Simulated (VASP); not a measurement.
# SiH2O2 (Cm) in VASP: single point with r2SCAN

Aim: the single point of SiH2O2 with r2SCAN.

All numbers are computed with VASP 6.6.1; they aren't measurements. Logs are shortened: lines on timing, memory, paths and dates and some standing lists are left out, and cuts for length are marked.

### 1 The cell of the first run

The structure is monoclinic, space group Cm (No. 8). Conventional cell: a = 6.118 Å, b = 9.578 Å, c = 3.189 Å, α = 90.00°, β = 119.88°, γ = 90.00°. Si (site symmetry 1) has 6 O at 2.11 to 2.28 Å and 5 H at 2.39 to 2.73 Å within 2.8 Å. H (site symmetry 1) has 1 O at 0.91 Å within 1.2 Å. Within 1.4 Å of H (site symmetry m) lie 1 O at 1.04 Å. H (site symmetry m) has 1 O at 0.99 Å within 1.3 Å. Within 3.6 Å of O (site symmetry m) lie 4 Si at 2.21 to 2.28 Å and 12 H at 2.29 to 3.47 Å and 12 O at 2.72 to 3.54 Å. O (site symmetry 1) has 1 H at 0.91 Å within 1.2 Å. O (site symmetry m) has 2 H at 0.99 to 1.04 Å within 1.3 Å.

### 2 Single point, r2SCAN

POSCAR

```
SiH2O2
1.0
   -0.0845990000      0.0000000000      3.1879830000
    5.3064350000      0.0000000000      0.0000000000
    2.6109180000      4.7888140000      1.5939920000
Si H O
2 4 4
Direct
    0.8474600000      0.8474600000      0.3050800000
    0.1525400000      0.1525400000      0.6949200000
    0.1625320000      0.6759140000      0.6760900000
    0.8386220000      0.3520040000      0.3239100000
    0.8320000000      0.5000000000      0.0000000000
    0.2500000000      0.6660000000      0.0000000000
    0.4890000000      0.1150000000      0.0000000000
    0.2154000000      0.5994000000      0.5592000000
    0.7746000000      0.1586000000      0.4408000000
    0.9420000000      0.6870000000      0.0000000000
```

INCAR.step1

```
PREC = Accurate
ENCUT = 660
ISMEAR = 1
SIGMA = 0.0298
LREAL = False
LASPH = True
NELM = 120
NBANDS = 29
GGA = PE
ALGO = Normal
EDIFF = 1E-5
LWAVE = True
LCHARG = False
GGA_COMPAT = False
```

INCAR.step2

```
PREC = Accurate
ENCUT = 660
EDIFF = 1E-6
ISMEAR = 1
SIGMA = 0.0298
LREAL = False
LASPH = True
NELM = 120
ALGO = Normal
ISIF = 2
LWAVE = False
LCHARG = True
METAGGA = R2SCAN
LMIXTAU = True
LELF = True
LVHAR = True
NBANDS = 29
ISTART = 1
GGA_COMPAT = False
```

KPOINTS

```
Automatic mesh
0
Gamma
  6 6 6
```

Potentials or basis: VASP PAW PBE potentials, release 64 (Si, H, O).

The run is started by

```bash
$ cat potpaw_PBE.64/Si/POTCAR potpaw_PBE.64/H/POTCAR potpaw_PBE.64/O/POTCAR > POTCAR
$ cp INCAR.step1 INCAR
$ mpirun -np 1 vasp_std > vasp.out
$ cp INCAR.step2 INCAR
$ mpirun -np 1 vasp_std > vasp.out
```

OUTCAR:

```text
PREC = Accurate
   ENCUT = 660
   EDIFF = 1E-6
   ISMEAR = 1
   LREAL = False
   LASPH = True
   NELM = 120
   ISIF = 2
   METAGGA = R2SCAN
   ISTART = 1

 ion  position               nearest neighbor table
   1  0.847  0.847  0.305-   8 2.11   8 2.11   9 2.11   7 2.21  10 2.22   7 2.28   2 2.92
   2  0.153  0.153  0.695-   9 2.11   9 2.11   8 2.11   7 2.21  10 2.22   7 2.28   1 2.92
   3  0.163  0.676  0.676-   8 0.91
   4  0.839  0.352  0.324-   9 0.91
   5  0.832  0.500  0.000-  10 1.04
   6  0.250  0.666  0.000-  10 0.99
   7  0.489  0.115  0.000-   1 2.21   2 2.21   2 2.28   1 2.28
   8  0.215  0.599  0.559-   3 0.91   1 2.11   1 2.11   2 2.11
   9  0.775  0.159  0.441-   4 0.91   2 2.11   2 2.11   1 2.11
  10  0.942  0.687  0.000-   6 0.99   5 1.04   2 2.22   1 2.22

  LATTYP: Found a base centered monoclinic cell.
 ALAT       =     6.1180721489
 B/A-ratio  =     1.5654650300
 C/A-ratio  =     0.5212598381
 COS(beta)  =    -0.4982515331

  Lattice vectors:

 A1 = (  -2.6109180000,   4.7888140000,  -1.5939910000)
 A2 = (  -2.6109180000,  -4.7888140000,  -1.5939920000)
 A3 = (  -0.0845990000,   0.0000000000,   3.1879830000)

Analysis of symmetry for initial positions (statically):
=====================================================================
 Subroutine PRICEL returns:
 Original cell was already a primitive cell.

 Routine SETGRP: Setting up the symmetry group for a
 base centered monoclinic supercell.

 Subroutine GETGRP returns: Found  2 space group operations
 (whereof  2 operations were pure point group operations)
 out of a pool of  4 trial point group operations.

The static configuration has the point symmetry C_1h.

Analysis of symmetry for dynamics (positions and initial velocities):
=====================================================================
 Subroutine PRICEL returns:
 Original cell was already a primitive cell.

 Routine SETGRP: Setting up the symmetry group for a
 base centered monoclinic supercell.

 Subroutine GETGRP returns: Found  2 space group operations
 (whereof  2 operations were pure point group operations)
 out of a pool of  4 trial point group operations.

The dynamic configuration has the point symmetry C_1h.

 Subroutine INISYM returns: Found  2 space group operations
 (whereof  2 operations are pure point group operations),
 and found     1 'primitive' translations

----------------------------------------------------------------------------------------

                                     Primitive cell

  volume of cell :      81.0115

  direct lattice vectors                    reciprocal lattice vectors
    -0.084599000  0.000000000  3.187983000     0.000000000 -0.104410018  0.313677959
     5.306435000  0.000000000  0.000000000     0.188450438 -0.104409986  0.005000879
     2.610918000  4.788814000  1.593992000     0.000000000  0.208819971  0.000000000

  length of vectors
     3.189105298  5.306435000  5.682468022     0.330598418  0.215499470  0.208819971

  position of ions in fractional coordinates (direct lattice)
     0.847460000  0.847460000  0.305080000
     0.152540000  0.152540000  0.694920000
     0.162532000  0.675914000  0.676090000
     0.838622000  0.352004000  0.323910000
     0.832000000  0.500000000  0.000000000
     0.250000000  0.666000000  0.000000000
     0.489000000  0.115000000  0.000000000
     0.215400000  0.599400000  0.559200000
     0.774600000  0.158600000  0.440800000
     0.942000000  0.687000000  0.000000000

  ion indices of the primitive-cell ions
   primitive index   ion index
                 1           1
                 2           2
                 3           3
                 4           4
                 5           5
                 6           6
                 7           7
                 8           8
                 9           9
                10          10

----------------------------------------------------------------------------------------

 KPOINTS: Automatic mesh

Automatic generation of k-mesh.
 Grid dimensions read from file:
 generate k-points for:    6    6    6

 Generating k-lattice:

  Cartesian coordinates                     Fractional coordinates (reciprocal lattice)
     0.000000000 -0.017401670  0.052279660     0.166666667  0.000000000  0.000000000
     0.031408406 -0.017401664  0.000833480     0.000000000  0.166666667  0.000000000
     0.000000000  0.034803328  0.000000000     0.000000000  0.000000000  0.166666667

  Length of vectors
     0.055099736  0.035916578  0.034803328

  Shift w.r.t. Gamma in fractional coordinates (k-lattice)
     0.000000000  0.000000000  0.000000000

 Subroutine IBZKPT returns following result:
 ===========================================

 Found     68 irreducible k-points:

 Following reciprocal coordinates:
            Coordinates               Weight
  0.000000  0.000000  0.000000      1.000000
  0.166667  0.000000  0.000000      4.000000
  0.333333  0.000000 -0.000000      4.000000
  0.500000  0.000000  0.000000      2.000000
  0.000000  0.166667 -0.000000      4.000000
  0.166667  0.166667 -0.000000      4.000000
[... 16 lines left out ...]
  0.500000  0.000000  0.166667      4.000000
 -0.333333  0.000000  0.166667      4.000000
 [... further k-points ...]
   k-points           NKPTS =     68   k-points in BZ     NKDIM =     68   number of bands    NBANDS=     29
   number of dos      NEDOS =    301   number of ions     NIONS =     10
   total plane-waves  NPLWV =  64512
   dimension x,y,z NGX =    28 NGY =   48 NGZ =   48
   dimension x,y,z NGXF=    56 NGYF=   96 NGZF=   96
   ions per type =               2   4   4
   NGX,Y,Z   is equivalent  to a cutoff of  14.60, 15.04, 14.04 a.u.
   NGXF,Y,Z  is equivalent  to a cutoff of  29.19, 30.08, 28.09 a.u.
 SYSTEM =  unknown system
   PREC   = accura    normal or accurate (medium, high low for compatibility)
   ISTART =      1    job   : 0-new  1-cont  2-samecut
   ICHARG =      0    charge: 1-file 2-atom 10-const
   ISPIN  =      1    spin polarized calculation?
   LNONCOLLINEAR =      F non collinear calculations
   LSORBIT =      F    spin-orbit coupling
   LASPH  =      T    aspherical Exc in radial PAW
   ENCUT  =  660.0 eV  48.51 Ry    6.96 a.u.   6.68 11.12 11.90*2*pi/ulx,y,z
   NELM   =    120;   NELMIN=  2; NELMDL=  0     # of ELM steps
   EDIFF  = 0.1E-05   stopping-criterion for ELM
   LREAL  =      F    real-space projection
   EDIFFG = 0.1E-04   stopping-criterion for IOM
   NSW    =      0    number of steps for IOM
   IBRION =     -1    ionic relax: 0-MD 1-quasi-New 2-CG
   NFREE  =      0    steps in history (QN), initial steepest desc. (CG)
   ISIF   =      2    stress and relaxation
   ISYM   =      2    0-nonsym 1-usesym 2-fastsym
   POTIM  = 0.5000    time-step for ionic-motion
   TEBEG  =    0.0;   TEEND  =   0.0 temperature during run
   PSTRESS=    0.0 pullay stress
   NELECT =      36.0000    total number of electrons
   NUPDOWN=      -1.0000    fix difference up-down
   EMIN   =  10.00;   EMAX   =-10.00  energy-range for DOS
   EFERMI =   0.00;   METHOD = LEGACY
   ISMEAR =     1;   SIGMA  =   0.03  broadening in eV -4-tet -1-fermi 0-gaus
   EFERMI_NEDOS =   21; number of points for ismear=-14 and -15
   IALGO  =     38    algorithm
   IMIX   =      4    mixing-type and parameters
     AMIX     =   0.40;   BMIX     =  1.00
     AMIX_MAG =   1.60;   BMIX_MAG =  1.00
  volume/ion in A,a.u.               =       8.10        54.67
  Fermi-wavevector in a.u.,A,eV,Ry     =   1.249281  2.360798 21.234646  1.560702
  Thomas-Fermi vector in A             =   2.383329
   LORBIT       =      0    0 simple, 1 ext, 2 COOP (PROOUT), +10 PAW based schemes
   METAGGA = R2SCAN    functional components
   LHFCALC =     F    Hartree Fock is set to
   AEXX    =    0.0000 exact exchange contribution
   IVDW    =     0    specifies the selected vdW correction
   LEPSILON=     F    determine dielectric tensor
   LRPA    =     F    only Hartree local field effects (RPA)
 non-spin polarized calculation
 Methfessel and Paxton  Order N= 1 SIGMA  =   0.03
  energy-cutoff  :      660.00
  volume of cell :       81.01
 maximum number of plane-waves:      3140
   NGX = 13   NGY = 23   NGZ = 23

 number of electron      35.9999999 magnetization

 Free energy of the ion-electron system (eV)
  ---------------------------------------------------
  ext. energy  EPLUGINS =         0.00000000
  ---------------------------------------------------
  free energy    TOTEN  =       -58.12648561 eV

  energy without entropy =      -58.12677236  energy(sigma->0) =      -58.12658119

 E-fermi :   6.7346     XC(G=0): -10.8563

 val. band max:        6.7287096515   @ k =   0.5000  -0.1667   0.1667
 cond. band min:       6.9099941975   @ k =   0.0000   0.0000   0.5000
 fundamental gap:      0.1812845460
 Fermi energy:         6.7345612376

 k-point     1 :       0.0000    0.0000    0.0000
  band No.  band energies     occupation
      1     -20.1506      2.00000
      2     -17.8781      2.00000
      3     -17.5198      2.00000
      4     -13.3797      2.00000
      5      -6.4541      2.00000
      6      -5.6005      2.00000
[... 21 lines left out ...]
     28      14.5779      0.00000
     29      15.6797      0.00000

 k-point     2 :       0.1667    0.0000    0.0000
  band No.  band energies     occupation
      1     -20.0767      2.00000
      2     -17.8142      2.00000
      3     -17.4916      2.00000
      4     -13.2956      2.00000
      5      -6.5155      2.00000
      6      -5.3949      2.00000
[... 696 lines left out ...]
 k-point    24 :      -0.3333    0.0000    0.1667
  band No.  band energies     occupation
      1     -19.9039      2.00000
      2     -17.7371      2.00000
      3     -17.4096      2.00000
      4     -13.1304      2.00000
      5      -6.7896      2.00000
      6      -5.0329      2.00000
[... 21 lines left out ...]
     28      14.5409      0.00000
     29      15.2253      0.00000

 [... further k-points ...]

------------------------ aborting loop because EDIFF is reached ----------------------------------------

  FORCE on cell =-STRESS in cart. coord.  units (eV):
  Direction    XX          YY          ZZ          XY          YZ          ZX
  --------------------------------------------------------------------------------------
  -------------------------------------------------------------------------------------
  Total       10.6833087     18.1377000      7.6848126      0.0000000      0.0000019     -0.6323750
  in kB      211.2854286    358.7120631    151.9837118      0.0000000      0.0000375    -12.5065761
  external PRESSURE =     240.6604012 kB  Pullay stress =       0.0000000 kB

 VOLUME and BASIS-vectors are now :
 -----------------------------------------------------------------------------
  energy-cutoff  :      660.00
  volume of cell :       81.01
      direct lattice vectors                 reciprocal lattice vectors
    -0.084599000  0.000000000  3.187983000     0.000000000 -0.104410018  0.313677959
     5.306435000  0.000000000  0.000000000     0.188450438 -0.104409986  0.005000879
     2.610918000  4.788814000  1.593992000     0.000000000  0.208819971  0.000000000

 POSITION                                       TOTAL-FORCE (eV/Angst)
 -----------------------------------------------------------------------------------
      5.22184      1.46097      3.18798         2.507120     -1.500707      0.007401
      2.61092      3.32784      1.59399         2.507120      1.500707      0.007401
      5.33816      3.23767      1.59583         2.625451      2.483342      0.116527
      2.64264      1.55114      3.18982         2.625451     -2.483342      0.116527
      2.58283      0.00000      2.65240         0.592720     -0.000000     -0.020094
      3.51294      0.00000      0.79700         0.192753     -0.000000     -0.553306
      0.56887      0.00000      1.55892        -0.020952     -0.000000      0.115498
      4.62248      2.67790      1.57805        -3.209701     -1.902655      0.080006
      1.92696      2.11091      3.17204        -3.209701      1.902655      0.080006
      3.56583      0.00000      3.00308        -4.610260     -0.000000      0.050035
 -----------------------------------------------------------------------------------
    total drift:                               -0.000271     -0.000001      0.000216

  FREE ENERGIE OF THE ION-ELECTRON SYSTEM (eV)
  ---------------------------------------------------
  free  energy   TOTEN  =       -58.1264856111 eV

  energy  without entropy=      -58.1267723587  energy(sigma->0) =      -58.12658119
```

It took 18 min on 1 thread of Oxide Virtual Turin-like, shared host; peak memory 0.33 GiB.

What came out:

```
Free energy            : -58.1265 eV
Pressure               : 24.1 GPa
Largest force          : 4.611 eV/Å
Band gap on the k mesh : 0.18 eV (least direct gap 0.99 eV)
```

Forces on the atoms (eV/Å):
```
Si   2.507 -1.501  0.007
Si   2.507  1.501  0.007
H    2.625  2.483  0.117
H    2.625 -2.483  0.117
H    0.593  0.000 -0.020
H    0.193  0.000 -0.553
O   -0.021  0.000  0.115
O   -3.210 -1.903  0.080
O   -3.210  1.903  0.080
O   -4.610  0.000  0.050
```

Caveat: the stress differs along the axes, from 15 to 36 GPa; the PAW data sets were made with another functional, which shifts forces and pressure a little. A k mesh can miss the band edges.
